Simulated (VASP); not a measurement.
# AlCo in VASP: relaxation of the atoms with PBEsol

Aim: the relaxation of the atoms of AlCo with PBEsol.

All numbers are computed with VASP 6.6.1; they aren't measurements. Logs are shortened: lines on timing, memory, paths and dates and some standing lists are left out, and cuts for length are marked.

## 1. The cell of the first run

The cell holds a slab with vacuum, 12 atoms: a = 2.823 Å, b = 3.992 Å, c = 24.979 Å, α = 90.00°, β = 90.00°, γ = 90.00°.

## 2. Relaxation of the atoms, PBEsol

INCAR reads:

```
ALGO     = Normal         # electronic algorithm
DIPOL    = 0.5 0.5 0.500
EDIFF    = 1E-6           # SCF threshold, eV
EDIFFG   = -0.02          # ionic threshold
ENCUT    = 520            # plane-wave cutoff, eV
GGA      = PS             # functional
IBRION   = 2              # ionic algorithm
IDIPOL   = 3            
ISIF     = 2              # what is computed and relaxed
ISMEAR   = 0              # smearing method
KPAR     = 4            
LASPH    = True           # aspherical terms in the spheres
LCHARG   = False          # write CHGCAR
LDIPOL   = True         
LREAL    = False          # projectors in reciprocal space
LWAVE    = False          # write WAVECAR
NELM     = 60             # most SCF steps
NSW      = 80             # ionic steps
PREC     = Accurate       # precision mode
SIGMA    = 0.1            # smearing width, eV
```

KPOINTS reads:

```
k-points
0
Gamma
  12 9 1
```

POSCAR reads:

```
AlCo
1.0
    2.8225855360      0.0000000000      0.0000000000
    0.0000000000      3.9917387460      0.0000000000
    0.0000000000      0.0000000000     24.9793468651
Al Co
6 6
Direct
    0.0000000000      0.5000000000      0.3002480425
    0.0000000000      0.0000000000      0.3801488255
    0.0000000000      0.5000000000      0.4600496085
    0.0000000000      0.0000000000      0.5399503915
    0.0000000000      0.5000000000      0.6198511745
    0.0000000000      0.0000000000      0.6997519575
    0.5000000000      0.0000000000      0.3002480425
    0.5000000000      0.5000000000      0.3801488255
    0.5000000000      0.0000000000      0.4600496085
    0.5000000000      0.5000000000      0.5399503915
    0.5000000000      0.0000000000      0.6198511745
    0.5000000000      0.5000000000      0.6997519575
```

Potentials or basis: VASP PAW PBE potentials, release 64 (Al, Co).

Launch:

```console
$ cat potpaw_PBE.64/Al/POTCAR potpaw_PBE.64/Co/POTCAR > POTCAR
$ mpirun -np 4 vasp_std > vasp.out
```

OUTCAR:

```text
EDIFF = 1E-6
   EDIFFG = -0.02
   ENCUT = 520
   GGA = PS
   IBRION = 2
   ISIF = 2
   ISMEAR = 0
   LASPH = True
   LREAL = False
   NELM = 60
   NSW = 80
   PREC = Accurate

 ion  position               nearest neighbor table
   1  0.000  0.500  0.300-   7 2.44   7 2.44   7 2.44   7 2.44   8 2.44   8 2.44   2 2.82   2 2.82

   2  0.000  0.000  0.380-   8 2.44   8 2.44   8 2.44   8 2.44   7 2.44   9 2.44   9 2.44   7 2.44
                             1 2.82   1 2.82   3 2.82   3 2.82
   3  0.000  0.500  0.460-   9 2.44   9 2.44   9 2.44   9 2.44   8 2.44  10 2.44  10 2.44   8 2.44
                             2 2.82   2 2.82   4 2.82   4 2.82
   4  0.000  0.000  0.540-  10 2.44  10 2.44  10 2.44  10 2.44   9 2.44  11 2.44  11 2.44   9 2.44
                             3 2.82   3 2.82   5 2.82   5 2.82
   5  0.000  0.500  0.620-  11 2.44  11 2.44  11 2.44  11 2.44  10 2.44  12 2.44  12 2.44  10 2.44
                             4 2.82   4 2.82   6 2.82   6 2.82
   6  0.000  0.000  0.700-  12 2.44  12 2.44  12 2.44  12 2.44  11 2.44  11 2.44   5 2.82   5 2.82

   7  0.500  0.000  0.300-   1 2.44   1 2.44   1 2.44   1 2.44   2 2.44   2 2.44   8 2.82   8 2.82

   8  0.500  0.500  0.380-   2 2.44   2 2.44   2 2.44   2 2.44   1 2.44   3 2.44   3 2.44   1 2.44
                             9 2.82   7 2.82   7 2.82   9 2.82
   9  0.500  0.000  0.460-   3 2.44   3 2.44   3 2.44   3 2.44   2 2.44   4 2.44   4 2.44   2 2.44
                            10 2.82   8 2.82   8 2.82  10 2.82
  10  0.500  0.500  0.540-   4 2.44   4 2.44   4 2.44   4 2.44   3 2.44   5 2.44   5 2.44   3 2.44
                            11 2.82   9 2.82   9 2.82  11 2.82
  11  0.500  0.000  0.620-   5 2.44   5 2.44   5 2.44   5 2.44   4 2.44   6 2.44   6 2.44   4 2.44
                            12 2.82  10 2.82  10 2.82  12 2.82
  12  0.500  0.500  0.700-   6 2.44   6 2.44   6 2.44   6 2.44   5 2.44   5 2.44  11 2.82  11 2.82

  LATTYP: Found a simple orthorhombic cell.
 ALAT       =     2.8225855360
 B/A-ratio  =     1.4142135624
 C/A-ratio  =     8.8498104119

  Lattice vectors:

 A1 = (   2.8225855360,   0.0000000000,   0.0000000000)
 A2 = (   0.0000000000,   3.9917387460,   0.0000000000)
 A3 = (   0.0000000000,   0.0000000000,  24.9793468651)

Analysis of symmetry for initial positions (statically):
=====================================================================
 Subroutine PRICEL returns:
 Original cell was already a primitive cell.

 Routine SETGRP: Setting up the symmetry group for a
 simple orthorhombic supercell.

 Subroutine GETGRP returns: Found  8 space group operations
 (whereof  4 operations were pure point group operations)
 out of a pool of  8 trial point group operations.

The static configuration has the point symmetry C_2v.
 The point group associated with its full space group is D_2h.

Analysis of symmetry for dynamics (positions and initial velocities):
=====================================================================
 Subroutine PRICEL returns:
 Original cell was already a primitive cell.

 Routine SETGRP: Setting up the symmetry group for a
 simple orthorhombic supercell.

 Subroutine GETGRP returns: Found  8 space group operations
 (whereof  4 operations were pure point group operations)
 out of a pool of  8 trial point group operations.

The dynamic configuration has the point symmetry C_2v.
 The point group associated with its full space group is D_2h.

 Subroutine INISYM returns: Found  8 space group operations
 (whereof  4 operations are pure point group operations),
 and found     1 'primitive' translations

----------------------------------------------------------------------------------------

                                     Primitive cell

  volume of cell :     281.4429

  direct lattice vectors                    reciprocal lattice vectors
     2.822585536  0.000000000  0.000000000     0.354285100  0.000000000  0.000000000
     0.000000000  3.991738746  0.000000000     0.000000000  0.250517397  0.000000000
     0.000000000  0.000000000 24.979346865     0.000000000  0.000000000  0.040033072

  length of vectors
[... 85 lines left out ...]
   number of dos      NEDOS =    301   number of ions     NIONS =     12
   total plane-waves  NPLWV = 138240
   dimension x,y,z NGX =    24 NGY =   30 NGZ =  192
   dimension x,y,z NGXF=    48 NGYF=   60 NGZF=  384
   ions per type =               6   6
   NGX,Y,Z   is equivalent  to a cutoff of  14.14, 12.49, 12.78 a.u.
   NGXF,Y,Z  is equivalent  to a cutoff of  28.27, 24.99, 25.56 a.u.
 SYSTEM =  unknown system
   PREC   = accura    normal or accurate (medium, high low for compatibility)
   ISTART =      0    job   : 0-new  1-cont  2-samecut
   ICHARG =      2    charge: 1-file 2-atom 10-const
   ISPIN  =      1    spin polarized calculation?
   LNONCOLLINEAR =      F non collinear calculations
   LSORBIT =      F    spin-orbit coupling
   LASPH  =      T    aspherical Exc in radial PAW
   ENCUT  =  520.0 eV  38.22 Ry    6.18 a.u.   5.25  7.42 46.45*2*pi/ulx,y,z
   NELM   =     60;   NELMIN=  2; NELMDL= -5     # of ELM steps
   EDIFF  = 0.1E-05   stopping-criterion for ELM
   LREAL  =      F    real-space projection
   EDIFFG = -.2E-01   stopping-criterion for IOM
   NSW    =     80    number of steps for IOM
   IBRION =      2    ionic relax: 0-MD 1-quasi-New 2-CG
   NFREE  =      1    steps in history (QN), initial steepest desc. (CG)
   ISIF   =      2    stress and relaxation
   ISYM   =      2    0-nonsym 1-usesym 2-fastsym
   POTIM  = 0.5000    time-step for ionic-motion
   TEBEG  =    0.0;   TEEND  =   0.0 temperature during run
   PSTRESS=    0.0 pullay stress
   NELECT =      72.0000    total number of electrons
   NUPDOWN=      -1.0000    fix difference up-down
   EMIN   =  10.00;   EMAX   =-10.00  energy-range for DOS
   EFERMI =   0.00;   METHOD = LEGACY
   ISMEAR =     0;   SIGMA  =   0.10  broadening in eV -4-tet -1-fermi 0-gaus
   EFERMI_NEDOS =   21; number of points for ismear=-14 and -15
   IALGO  =     38    algorithm
   IMIX   =      4    mixing-type and parameters
     AMIX     =   0.40;   BMIX     =  1.00
     AMIX_MAG =   1.60;   BMIX_MAG =  1.00
  volume/ion in A,a.u.               =      23.45       158.27
  Fermi-wavevector in a.u.,A,eV,Ry     =   1.039255  1.963908 14.694993  1.080051
  Thomas-Fermi vector in A             =   2.173777
   LORBIT       =      0    0 simple, 1 ext, 2 COOP (PROOUT), +10 PAW based schemes
   GGA     = PS    functional components
   LHFCALC =     F    Hartree Fock is set to
   AEXX    =    0.0000 exact exchange contribution
   IVDW    =     0    specifies the selected vdW correction
   LEPSILON=     F    determine dielectric tensor
   LRPA    =     F    only Hartree local field effects (RPA)
 conjugate gradient relaxation of ions
 non-spin polarized calculation
 Gauss-broadening in eV      SIGMA  =   0.10
  energy-cutoff  :      520.00
  volume of cell :      281.44
 maximum number of plane-waves:      7624
 NGX is ok and might be reduce to    24

--------------------------------------- Ionic step        1  -------------------------------------------

 number of electron      71.9999959 magnetization

 Free energy of the ion-electron system (eV)
  ---------------------------------------------------
  ext. energy  EPLUGINS =         0.00000000
  ---------------------------------------------------
  free energy    TOTEN  =       -74.97059468 eV

  energy without entropy =      -74.93541487  energy(sigma->0) =      -74.95300477

------------------------ aborting loop because EDIFF is reached ----------------------------------------

  FORCE on cell =-STRESS in cart. coord.  units (eV):
  Direction    XX          YY          ZZ          XY          YZ          ZX
  --------------------------------------------------------------------------------------
  -------------------------------------------------------------------------------------
  Total       -4.8398602     -2.8512543     -0.3280462      0.0000000      0.0000000      0.0000000
  in kB      -27.5519979    -16.2314093     -1.8674772      0.0000000      0.0000000      0.0000000
  external PRESSURE =     -15.2169615 kB  Pullay stress =       0.0000000 kB
[... 263 lines left out ...]
--------------------------------------- Ionic step        7  -------------------------------------------

 number of electron      71.9999958 magnetization

 dipolmoment           0.000000      0.000000     -0.000000 electrons x Angstroem

------------------------ aborting loop because EDIFF is reached ----------------------------------------

  FORCE on cell =-STRESS in cart. coord.  units (eV):
  Direction    XX          YY          ZZ          XY          YZ          ZX
  --------------------------------------------------------------------------------------
  -------------------------------------------------------------------------------------
  Total       -5.4987112     -3.5842911      0.2089736      0.0000000      0.0000000      0.0000000
  in kB      -31.3026563    -20.4043875      1.1896296      0.0000000      0.0000000      0.0000000
  external PRESSURE =     -16.8391381 kB  Pullay stress =       0.0000000 kB
[... 33 lines left out ...]
--------------------------------------- Ionic step        8  -------------------------------------------

 number of electron      71.9999959 magnetization

 dipolmoment           0.000000      0.000000      0.000000 electrons x Angstroem

 Free energy of the ion-electron system (eV)
  ---------------------------------------------------
  ext. energy  EPLUGINS =         0.00000000
  ---------------------------------------------------
  free energy    TOTEN  =       -75.11546515 eV

  energy without entropy =      -75.08792537  energy(sigma->0) =      -75.10169526

 E-fermi :   2.5667     XC(G=0):  -6.8563

 val. band max:        2.5555128165   @ k =   0.4167   0.0000   0.0000
 cond. band min:       2.5674283453   @ k =   0.5000   0.2222   0.0000
 fundamental gap:      0.0119155288
 Fermi energy:         2.5667244957

 k-point     1 :       0.0000    0.0000    0.0000
  band No.  band energies     occupation
      1      -8.2214      2.00000
      2      -7.4171      2.00000
      3      -6.3116      2.00000
      4      -4.9850      2.00000
      5      -3.5396      2.00000
      6      -2.6755      2.00000
[... 1093 lines left out ...]
     42       4.1358      0.00000
     43       5.3944      0.00000

 [... further k-points ...]

------------------------ aborting loop because EDIFF is reached ----------------------------------------

 vacuum level on the upper side and lower side of the slab       (xc-potential included)        -0.181        -0.181

  FORCE on cell =-STRESS in cart. coord.  units (eV):
  Direction    XX          YY          ZZ          XY          YZ          ZX
  --------------------------------------------------------------------------------------
  -------------------------------------------------------------------------------------
  Total       -5.5349504     -3.6086281      0.1550730      0.0000000      0.0000000      0.0000000
  in kB      -31.5089563    -20.5429310      0.8827878      0.0000000      0.0000000      0.0000000
  external PRESSURE =     -17.0563665 kB  Pullay stress =       0.0000000 kB
[... 27 lines left out ...]
  FREE ENERGIE OF THE ION-ELECTRON SYSTEM (eV)
  ---------------------------------------------------
  free  energy   TOTEN  =       -75.1154651490 eV

  energy  without entropy=      -75.0879253740  energy(sigma->0) =      -75.10169526

 reached required accuracy - stopping structural energy minimisation

 vacuum level on the upper side and lower side of the slab         7.340         7.340
```

It took 10 min on 4 MPI ranks of Intel Xeon Platinum 8488C (Sapphire Rapids), shared host; peak memory 0.61 GiB.

Results:

```
Free energy                  : -75.1155 eV
Energy gained by relaxing    : 12.1 meV/atom
Ionic steps                  : 8
Largest force after relaxing : 0.014 eV/Å
Band gap on the k mesh       : zero (bands 36 and 37 overlap by 1.14 eV)
```

Forces on the atoms (eV/Å):
```
Al   0.000  0.000 -0.001
Al   0.000  0.000 -0.008
Al   0.000  0.000  0.005
Al   0.000  0.000 -0.005
Al   0.000  0.000  0.008
Al   0.000  0.000  0.001
Co   0.000  0.000 -0.004
Co   0.000  0.000 -0.014
Co   0.000  0.000 -0.003
Co   0.000  0.000  0.003
Co   0.000  0.000  0.014
Co   0.000  0.000  0.004
```

Step by step:
```csv
step,energy change (eV),largest force (eV/Å),pressure (GPa)
1,0.0000,0.7461,-1.52
2,-0.0960,0.4204,-1.55
3,-0.1223,0.3100,-1.49
4,-0.1368,0.1517,-1.59
5,-0.1419,0.1116,-1.68
6,-0.1440,0.0650,-1.69
7,-0.1443,0.0737,-1.68
8,-0.1449,0.0137,-1.71
```

Final structure:
```xyz
12
Lattice="2.8226 0.0000 0.0000 0.0000 3.9917 0.0000 0.0000 0.0000 24.9793" Properties=species:S:1:pos:R:3 pbc="T T T"
Al    0.0000    1.9959    7.3950
Al    0.0000    0.0000    9.4936
Al    0.0000    1.9959   11.4845
Al    0.0000    0.0000   13.4948
Al    0.0000    1.9959   15.4857
Al    0.0000    0.0000   17.5844
Co    1.4113    0.0000    7.5878
Co    1.4113    1.9959    9.5123
Co    1.4113    0.0000   11.4984
Co    1.4113    1.9959   13.4809
Co    1.4113    0.0000   15.4670
Co    1.4113    1.9959   17.3916
```

Levels at points of the mesh, in eV from the Fermi level:
| k point | band 33 | band 34 | band 35 | band 36 | band 37 | band 38 | band 39 | band 40 |
| --- | --- | --- | --- | --- | --- | --- | --- | --- |
| (0.00, 0.00, 0.00) | -0.50 | -0.49 | -0.45 | -0.42 | -0.42 | -0.40 | 0.40 | 1.37 |
| (0.50, 0.00, 0.00) | -0.04 | -0.03 | 0.36 | 0.49 | 0.67 | 0.86 | 0.93 | 1.23 |

Caveat: the PAW data sets were made with another functional, which shifts forces and pressure a little; the run has no spin polarisation. Spin polarisation is off, so any magnetic state and its effect on volume and gap are missing.
